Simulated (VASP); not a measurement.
# NaF in VASP: a series of runs

The runs below take NaF through single point, with PBE, HSE06.

All numbers are computed with VASP 6.6.1; they aren't measurements. Logs are shortened: lines on timing, memory, paths and dates and some standing lists are left out, and cuts for length are marked.

### Step 1. The cell of the first run

It takes space group F-43m (No. 216, cubic). Conventional cell: a = 4.860 Å, b = 4.860 Å, c = 4.860 Å, α = 90.00°, β = 90.00°, γ = 90.00°. Na (site symmetry -43m) has 4 F at 2.10 Å within 2.8 Å. F (site symmetry -43m) has 4 Na at 2.10 Å within 2.8 Å.

### Step 2. Single point, PBE (strain -4.0%)

INCAR

```
PREC = Accurate
ENCUT = 600
EDIFF = 1E-6
ISMEAR = 0
SIGMA = 0.01
LREAL = F
LASPH = T
NELM = 120
ALGO = Normal
ISIF = 2
LWAVE = F
LCHARG = F
GGA = PE
NBANDS = 14
GGA_COMPAT = F
```

KPOINTS

```
regular mesh
0
Gamma
  6 6 6
```

POSCAR

```
NaF
1.0
    0.0000000000      2.4300108974      2.4300108974
    2.4300108974      0.0000000000      2.4300108974
    2.4300108974      2.4300108974      0.0000000000
Na F
1 1
Direct
    0.0000000000      0.0000000000      0.0000000000
    0.2500000000      0.2500000000      0.2500000000
```

Potentials or basis: VASP PAW PBE potentials, release 64 (Na_pv, F).

The run is started by

```
$ cat potpaw_PBE.64/Na_pv/POTCAR potpaw_PBE.64/F/POTCAR > POTCAR
$ mpirun -np 1 vasp_std > vasp.out
```

OUTCAR:

```text
PREC = Accurate
   ENCUT = 600
   EDIFF = 1E-6
   ISMEAR = 0
   LREAL = F
   LASPH = T
   NELM = 120
   ISIF = 2
   GGA = PE

 ion  position               nearest neighbor table
   1  0.000  0.000  0.000-   2 2.10   2 2.10   2 2.10   2 2.10
   2  0.250  0.250  0.250-   1 2.10   1 2.10   1 2.10   1 2.10

  LATTYP: Found a face centered cubic cell.
 ALAT       =     4.8600217948

  Lattice vectors:

 A1 = (   0.0000000000,   2.4300108974,   2.4300108974)
 A2 = (   2.4300108974,   0.0000000000,   2.4300108974)
 A3 = (   2.4300108974,   2.4300108974,   0.0000000000)

Analysis of symmetry for initial positions (statically):
=====================================================================
 Subroutine PRICEL returns:
 Original cell was already a primitive cell.

 Routine SETGRP: Setting up the symmetry group for a
 face centered cubic supercell.

 Subroutine GETGRP returns: Found 24 space group operations
 (whereof 24 operations were pure point group operations)
 out of a pool of 48 trial point group operations.

The static configuration has the point symmetry T_d .

Analysis of symmetry for dynamics (positions and initial velocities):
=====================================================================
 Subroutine PRICEL returns:
 Original cell was already a primitive cell.

 Routine SETGRP: Setting up the symmetry group for a
 face centered cubic supercell.

 Subroutine GETGRP returns: Found 24 space group operations
 (whereof 24 operations were pure point group operations)
 out of a pool of 48 trial point group operations.

The dynamic configuration has the point symmetry T_d .

 Subroutine INISYM returns: Found 24 space group operations
 (whereof 24 operations are pure point group operations),
 and found     1 'primitive' translations

----------------------------------------------------------------------------------------

                                     Primitive cell

  volume of cell :      28.6982

  direct lattice vectors                    reciprocal lattice vectors
     0.000000000  2.430010897  2.430010897    -0.205760394  0.205760394  0.205760394
     2.430010897  0.000000000  2.430010897     0.205760394 -0.205760394  0.205760394
     2.430010897  2.430010897  0.000000000     0.205760394  0.205760394 -0.205760394

  length of vectors
     3.436554368  3.436554368  3.436554368     0.356387457  0.356387457  0.356387457

  position of ions in fractional coordinates (direct lattice)
     0.000000000  0.000000000  0.000000000
     0.250000000  0.250000000  0.250000000

  ion indices of the primitive-cell ions
   primitive index   ion index
                 1           1
                 2           2

----------------------------------------------------------------------------------------

 KPOINTS: regular mesh

Automatic generation of k-mesh.
 Grid dimensions read from file:
 generate k-points for:    6    6    6

 Generating k-lattice:

  Cartesian coordinates                     Fractional coordinates (reciprocal lattice)
    -0.034293399  0.034293399  0.034293399     0.166666667  0.000000000  0.000000000
     0.034293399 -0.034293399  0.034293399     0.000000000  0.166666667  0.000000000
     0.034293399  0.034293399 -0.034293399     0.000000000  0.000000000  0.166666667

  Length of vectors
     0.059397909  0.059397909  0.059397909

  Shift w.r.t. Gamma in fractional coordinates (k-lattice)
     0.000000000  0.000000000  0.000000000

 Subroutine IBZKPT returns following result:
 ===========================================

 Found     16 irreducible k-points:

 Following reciprocal coordinates:
            Coordinates               Weight
  0.000000  0.000000  0.000000      1.000000
  0.166667  0.000000  0.000000      8.000000
  0.333333  0.000000  0.000000      8.000000
  0.500000  0.000000  0.000000      4.000000
  0.166667  0.166667  0.000000      6.000000
  0.333333  0.166667  0.000000     24.000000
[... 8 lines left out ...]
 -0.333333  0.333333  0.166667     24.000000
 -0.333333  0.500000  0.166667     12.000000
   k-points           NKPTS =     16   k-points in BZ     NKDIM =     16   number of bands    NBANDS=     14
   number of dos      NEDOS =    301   number of ions     NIONS =      2
   total plane-waves  NPLWV =  21952
   dimension x,y,z NGX =    28 NGY =   28 NGZ =   28
   dimension x,y,z NGXF=    56 NGYF=   56 NGZF=   56
   ions per type =               1   1
   NGX,Y,Z   is equivalent  to a cutoff of  13.55, 13.55, 13.55 a.u.
   NGXF,Y,Z  is equivalent  to a cutoff of  27.09, 27.09, 27.09 a.u.
 SYSTEM =  unknown system
   PREC   = accura    normal or accurate (medium, high low for compatibility)
   ISTART =      0    job   : 0-new  1-cont  2-samecut
   ICHARG =      2    charge: 1-file 2-atom 10-const
   ISPIN  =      1    spin polarized calculation?
   LNONCOLLINEAR =      F non collinear calculations
   LSORBIT =      F    spin-orbit coupling
   LASPH  =      T    aspherical Exc in radial PAW
[... 26 lines left out ...]
   LORBIT       =      0    0 simple, 1 ext, 2 COOP (PROOUT), +10 PAW based schemes
   GGA     = PE    functional components
   LHFCALC =     F    Hartree Fock is set to
   AEXX    =    0.0000 exact exchange contribution
   IVDW    =     0    specifies the selected vdW correction
   LEPSILON=     F    determine dielectric tensor
   LRPA    =     F    only Hartree local field effects (RPA)
 non-spin polarized calculation
 Gauss-broadening in eV      SIGMA  =   0.01
  energy-cutoff  :      600.00
  volume of cell :       28.70
 maximum number of plane-waves:       982
   NGX = 13   NGY = 13   NGZ = 13

 number of electron      14.0000012 magnetization

 Free energy of the ion-electron system (eV)
  ---------------------------------------------------
  ext. energy  EPLUGINS =         0.00000000
  ---------------------------------------------------
  free energy    TOTEN  =        -8.26561480 eV

  energy without entropy =       -8.26561480  energy(sigma->0) =       -8.26561480

 E-fermi :  -2.8463     XC(G=0):  -8.2503

 val. band max:       -3.0159065383   @ k =   0.0000   0.0000   0.0000
 cond. band min:       3.0264390310   @ k =   0.0000   0.0000   0.0000
 fundamental gap:      6.0423455693
 Fermi energy:        -2.8463438834

 k-point     1 :       0.0000    0.0000    0.0000
  band No.  band energies     occupation
      1     -21.8725      2.00000
      2     -21.4503      2.00000
      3     -21.4503      2.00000
      4     -21.4503      2.00000
      5      -3.0159      2.00000
      6      -3.0159      2.00000
      7      -3.0159      2.00000
      8       3.0264      0.00000
      9      17.6017      0.00000
     10      17.6017      0.00000
     11      17.6017      0.00000
     12      19.2721      0.00000
     13      19.2721      0.00000
     14      19.2721      0.00000

 k-point     2 :       0.1667    0.0000    0.0000
  band No.  band energies     occupation
      1     -22.1237      2.00000
      2     -21.4550      2.00000
      3     -21.4550      2.00000
      4     -21.1792      2.00000
      5      -3.3250      2.00000
      6      -3.0236      2.00000
      7      -3.0236      2.00000
      8       3.8233      0.00000
      9      14.6899      0.00000
     10      16.7591      0.00000
     11      16.7591      0.00000
     12      18.9968      0.00000
     13      18.9968      0.00000
     14      19.0643      0.00000

 k-point     3 :       0.3333    0.0000    0.0000
  band No.  band energies     occupation
      1     -22.3891      2.00000
      2     -21.4642      2.00000
      3     -21.4642      2.00000
      4     -20.8761      2.00000
      5      -3.8006      2.00000
      6      -3.0394      2.00000
      7      -3.0394      2.00000
      8       5.6792      0.00000
      9      11.2152      0.00000
     10      15.5759      0.00000
     11      15.5759      0.00000
     12      18.8024      0.00000
     13      19.8581      0.00000
     14      19.8581      0.00000
[... 188 lines left out ...]
 k-point    15 :      -0.3333    0.3333    0.1667
  band No.  band energies     occupation
      1     -22.5444      2.00000
      2     -21.5214      2.00000
      3     -21.4875      2.00000
      4     -20.6234      2.00000
      5      -3.6984      2.00000
      6      -3.4338      2.00000
      7      -3.1402      2.00000
      8       7.9594      0.00000
      9       9.6884      0.00000
     10      12.5164      0.00000
     11      14.4082      0.00000
     12      19.4371      0.00000
     13      20.3128      0.00000
     14      23.2068      0.00000

 k-point    16 :      -0.3333    0.5000    0.1667
  band No.  band energies     occupation
      1     -22.5694      2.00000
      2     -21.5170      2.00000
      3     -21.4989      2.00000
      4     -20.5880      2.00000
      5      -3.7432      2.00000
      6      -3.3643      2.00000
      7      -3.2055      2.00000
      8       7.9245      0.00000
      9       9.7587      0.00000
     10      13.2251      0.00000
     11      13.6229      0.00000
     12      18.2897      0.00000
     13      20.6864      0.00000
     14      22.6082      0.00000

------------------------ aborting loop because EDIFF is reached ----------------------------------------

  FORCE on cell =-STRESS in cart. coord.  units (eV):
  Direction    XX          YY          ZZ          XY          YZ          ZX
  --------------------------------------------------------------------------------------
  -------------------------------------------------------------------------------------
  Total        1.5257405      1.5257405      1.5257405      0.0000000      0.0000000      0.0000000
  in kB       85.1797943     85.1797943     85.1797943      0.0000000      0.0000000      0.0000000
  external PRESSURE =      85.1797943 kB  Pullay stress =       0.0000000 kB

 VOLUME and BASIS-vectors are now :
 -----------------------------------------------------------------------------
  energy-cutoff  :      600.00
  volume of cell :       28.70
      direct lattice vectors                 reciprocal lattice vectors
     0.000000000  2.430010897  2.430010897    -0.205760394  0.205760394  0.205760394
     2.430010897  0.000000000  2.430010897     0.205760394 -0.205760394  0.205760394
     2.430010897  2.430010897  0.000000000     0.205760394  0.205760394 -0.205760394

 POSITION                                       TOTAL-FORCE (eV/Angst)
 -----------------------------------------------------------------------------------
      0.00000      0.00000      0.00000         0.000000      0.000000      0.000000
      1.21501      1.21501      1.21501        -0.000000     -0.000000     -0.000000
 -----------------------------------------------------------------------------------
    total drift:                                0.000000      0.000000      0.000000

  FREE ENERGIE OF THE ION-ELECTRON SYSTEM (eV)
  ---------------------------------------------------
  free  energy   TOTEN  =        -8.2656147964 eV

  energy  without entropy=       -8.2656147964  energy(sigma->0) =       -8.26561480
```

Wall time 13 s (1 thread of Intel Xeon 8259CL, shared host); peak memory 0.15 GiB.

Results:

```yaml
Free_energy: -8.2656 eV
Pressure: 8.5 GPa
Band_gap_on_the_k_mesh: 6.04 eV
```

Caveat: the cell differs from its parent crystal (strain -4.0%); the cell stands under pressure; the structure was generated, so it needn't be the stable form of NaF.

### Step 3. Single point, PBE

This run uses another cell than the first one, of 16.22 Å³/atom.

INCAR

```
ALGO = Normal
EDIFF = 1E-6
ENCUT = 600
GGA = PE
GGA_COMPAT = F
ISIF = 2
ISMEAR = 0
LASPH = T
LCHARG = F
LREAL = F
LWAVE = F
NBANDS = 14
NELM = 120
PREC = Accurate
SIGMA = 0.01
```

KPOINTS

```
k-points
0
Gamma
  6 6 6
```

POSCAR

```
NaF
1.0
    0.0000000000      2.5312613515      2.5312613515
    2.5312613515      0.0000000000      2.5312613515
    2.5312613515      2.5312613515      0.0000000000
Na F
1 1
Direct
    0.0000000000      0.0000000000      0.0000000000
    0.2500000000      0.2500000000      0.2500000000
```

Potentials or basis: VASP PAW PBE potentials, release 64 (Na_pv, F).

The run is started by

```
$ cat potpaw_PBE.64/Na_pv/POTCAR potpaw_PBE.64/F/POTCAR > POTCAR
$ mpirun -np 1 vasp_std > vasp.out
```

Run time: 16 s. Hardware: 1 thread of Intel Xeon 8259CL, shared host; peak memory 0.16 GiB.

Results (log left out):

```
Free energy            : -8.3857 eV
Pressure               : 1.9 GPa
Band gap on the k mesh : 5.61 eV
```

Levels at points of the mesh, in eV from the valence-band top:
| k point | band 5 | band 6 | band 7 | band 8 | band 9 | band 10 |
| --- | --- | --- | --- | --- | --- | --- |
| (0.00, 0.00, 0.00) | 0.00 | 0.00 | 0.00 | 5.61 | 19.32 | 19.32 |
| (0.50, 0.00, 0.00) | -0.85 | -0.04 | -0.04 | 9.96 | 10.91 | 17.19 |
| (0.50, 0.50, 0.00) | -0.78 | -0.16 | -0.16 | 9.97 | 12.01 | 16.25 |

Caveat: the structure was generated, so it needn't be the stable form of NaF.

### Step 4. Single point, PBE (strain along [111] +0.5%)

INCAR

```
ALGO = Normal
EDIFF = 1E-6
ENCUT = 600
GGA = PE
GGA_COMPAT = False
ISIF = 2
ISMEAR = 0
LASPH = True
LCHARG = True
LELF = True
LREAL = False
LVHAR = True
LWAVE = False
NBANDS = 14
NELM = 120
PREC = Accurate
SIGMA = 0.01
```

KPOINTS is that of step 3.

POSCAR

```
NaF
1.0
    0.0084375378      2.5396988893      2.5396988893
    2.5396988893      0.0084375378      2.5396988893
    2.5396988893      2.5396988893      0.0084375378
Na F
1 1
Direct
    0.0003809637      0.0003809637      0.0003809637
    0.2496190363      0.2496190363      0.2496190363
```

The run is started by

```
$ cat potpaw_PBE.64/Na_pv/POTCAR potpaw_PBE.64/F/POTCAR > POTCAR
$ mpirun -np 1 vasp_std > vasp.out
```

Wall time 33 s (1 thread of Intel Xeon 8259CL, shared host); peak memory 0.16 GiB.

Results (log left out):

- Free energy: -8.3877 eV
- Pressure: 1.7 GPa
- Band gap on the k mesh: 5.59 eV

Levels at points of the mesh, in eV from the valence-band top:
| k point | band 3 | band 4 | band 5 | band 6 | band 7 | band 8 | band 9 | band 10 | band 11 | band 12 |
| --- | --- | --- | --- | --- | --- | --- | --- | --- | --- | --- |
| (0.00, 0.00, 0.00) | -18.87 | -18.74 | -0.01 | 0.00 | 0.00 | 5.59 | 19.19 | 19.30 | 19.30 | 20.79 |
| (0.50, 0.00, 0.00) | -18.88 | -18.11 | -0.85 | -0.05 | -0.04 | 9.94 | 10.87 | 17.10 | 17.17 | 20.39 |
| (0.50, 0.50, 0.00) | -18.90 | -17.99 | -0.78 | -0.17 | -0.16 | 9.94 | 11.98 | 16.19 | 17.00 | 17.07 |
| (0.50, 0.50, 0.50) | -18.88 | -18.11 | -0.85 | -0.04 | -0.04 | 9.91 | 10.85 | 17.19 | 17.19 | 20.42 |

Caveat: the cell differs from its parent crystal (strain along [111] +0.5%); the structure was generated, so it needn't be the stable form of NaF.

### Step 5. Single point, PBE (shear xy strain +3.0%)

INCAR

```
SYSTEM = NaF
ALGO = Normal
EDIFF = 1E-6
ENCUT = 600
GGA = PE
GGA_COMPAT = .FALSE.
ISIF = 2
ISMEAR = 0
LASPH = .TRUE.
LCHARG = .FALSE.
LREAL = .FALSE.
LWAVE = .FALSE.
NBANDS = 14
NELM = 120
PREC = Accurate
SIGMA = 0.01
```

KPOINTS

```
k-points
0
G
  6 6 6
  0 0 0
```

POSCAR

```
NaF
1.0
    0.0379689203      2.5312613515      2.5312613515
    2.5312613515      0.0379689203      2.5312613515
    2.5692302718      2.5692302718      0.0000000000
Na F
1 1
Direct
    0.0034341474      0.0034341474     -0.0034341474
    0.2465658526      0.2465658526      0.2534341474
```

The run is started by

```
$ cat potpaw_PBE.64/Na_pv/POTCAR potpaw_PBE.64/F/POTCAR > POTCAR
$ mpirun -np 1 vasp_std > vasp.out
```

Run time: 47 s. Hardware: 1 thread of Intel Xeon 8259CL, shared host; peak memory 0.17 GiB.

Results (log left out):

```
Free energy            : -8.3844 eV
Pressure               : 1.8 GPa
Largest force          : 0.004 eV/Å
Band gap on the k mesh : 5.58 eV
```

Forces on the atoms (eV/Å):
```
Na   0.000  0.000  0.004
F    0.000  0.000 -0.004
```

Stress tensor (GPa, compression positive):
```
 1.86 -0.41  0.00
-0.41  1.86  0.00
 0.00  0.00  1.83
```

Levels at points of the mesh, in eV from the valence-band top:
```
           k point  band 3  band 4  band 5  band 6  band 7  band 8  band 9  band 10  band 11  band 12
(0.00, 0.00, 0.00)  -18.88  -18.77   -0.06   -0.03    0.00    5.58   18.95    19.29    19.62    20.63
(0.50, 0.00, 0.00)  -18.89  -18.14   -0.87   -0.09   -0.07   10.00   10.93    16.88    17.21    20.36
(0.50, 0.50, 0.00)  -18.91  -18.00   -0.81   -0.23   -0.15    9.93   11.98    16.21    16.75    17.37
(0.00, 0.00, 0.50)  -18.89  -18.12   -0.89   -0.06   -0.04    9.86   10.81    17.11    17.45    20.48
(0.50, 0.00, 0.50)  -18.91  -18.00   -0.81   -0.19   -0.19    9.94   11.98    16.21    17.05    17.07
```

Caveat: the cell differs from its parent crystal (shear xy strain +3.0%); the structure was generated, so it needn't be the stable form of NaF.

### Step 6. Single point, HSE06 (strain along [111] +0.5%)

POSCAR

```
NaF
1.0
    0.0084375378      2.5396988893      2.5396988893
    2.5396988893      0.0084375378      2.5396988893
    2.5396988893      2.5396988893      0.0084375378
Na F
1 1
Direct
    0.0003809637      0.0003809637      0.0003809637
    0.2496190363      0.2496190363      0.2496190363
```

INCAR.step1

```
SYSTEM = NaF
PREC = Accurate
ENCUT = 520
EDIFF = 1E-5
ISMEAR = 0
SIGMA = 0.01
LREAL = .False.
LASPH = .True.
NELM = 80
ALGO = Normal
ISIF = 2
LWAVE = .True.
LCHARG = .False.
GGA = PE
NBANDS = 14
```

INCAR.step2

```
SYSTEM = NaF
PREC = Accurate
ENCUT = 520
EDIFF = 1E-6
ISMEAR = 0
SIGMA = 0.01
LREAL = .False.
LASPH = .True.
NELM = 80
ALGO = Normal
ISIF = 2
LWAVE = .False.
LCHARG = .False.
GGA = PE
LHFCALC = .True.
HFSCREEN = 0.2079
PRECFOCK = Normal
ISTART = 1
NBANDS = 14
```

KPOINTS

```
Automatic mesh
0
Gamma
  6 6 6
  0 0 0
```

Potentials or basis: VASP PAW PBE potentials, release 64 (Na_pv, F).

The run is started by

```
$ cat potpaw_PBE.64/Na_pv/POTCAR potpaw_PBE.64/F/POTCAR > POTCAR
$ cp INCAR.step1 INCAR
$ mpirun -np 1 vasp_std > vasp.out
$ cp INCAR.step2 INCAR
$ mpirun -np 1 vasp_std > vasp.out
```

Run time: 40 min. Hardware: 1 thread of Intel Xeon Platinum 8375C at 2.90GHz (Ice Lake), shared host; peak memory 0.27 GiB.

It converged, with:

```
Free energy            : -10.1158 eV
Pressure               : 0.7 GPa
Band gap on the k mesh : 7.61 eV
```

Levels at points of the mesh, in eV from the valence-band top:
```csv
k point,band 3,band 4,band 5,band 6,band 7,band 8,band 9,band 10,band 11,band 12
"(0.00, 0.00, 0.00)",-20.29,-20.28,-0.01,0.00,0.00,7.61,21.49,21.60,21.60,23.13
"(0.50, 0.00, 0.00)",-20.30,-19.58,-0.85,-0.05,-0.05,12.01,13.05,19.32,19.39,22.58
"(0.50, 0.50, 0.00)",-20.32,-19.45,-0.79,-0.18,-0.17,11.96,14.12,18.54,19.35,19.42
"(0.50, 0.50, 0.50)",-20.30,-19.57,-0.85,-0.04,-0.04,11.98,13.02,19.41,19.41,22.60
```

Caveat: the cell differs from its parent crystal (strain along [111] +0.5%); the structure was generated, so it needn't be the stable form of NaF; the PAW data sets were made with another functional, which shifts forces and pressure a little.

### Step 7. Summary

| level | cell | cutoff (eV) | grid for exact exchange (PRECFOCK) | share of exact exchange | screening parameter | gap on the mesh (eV) | pressure (GPa) |
| --- | --- | --- | --- | --- | --- | --- | --- |
| PBE | a = 3.437 Å, angles 60.0°, 2 atoms, atomic positions A | 600 | - | - | - | 6.04 | 8.5 |
| PBE | a = 3.580 Å, angles 60.0°, 2 atoms, atomic positions A | 600 | - | - | - | 5.61 | 1.9 |
| PBE | a = 3.592 Å, angles 59.8°, 2 atoms, atomic positions B | 600 | - | - | - | 5.59 | 1.7 |
| PBE | a = 3.580, b = 3.580, c = 3.633 Å, angles 59.5, 59.5, 59.0°, 2 atoms, atomic positions C | 600 | - | - | - | 5.58 | 1.8 |
| HSE06 | a = 3.592 Å, angles 59.8°, 2 atoms, atomic positions B | 520 | Normal | 0.25 | 0.2079 1/Å | 7.61 | 0.7 |

Alike in all rows: task single point; potentials or basis VASP PAW PBE potentials, release 64 (Na_pv, F); no spin polarisation; k mesh 6 × 6 × 6; smearing gaussian 0.01 eV.

Caveats: the structure was generated, so it needn't be the stable form of NaF; the cell stands under pressure (at least some runs); the PAW data sets were made with another functional, which shifts forces and pressure a little (at least some runs).

Absolute energies hang on the potentials; compare differences alone.
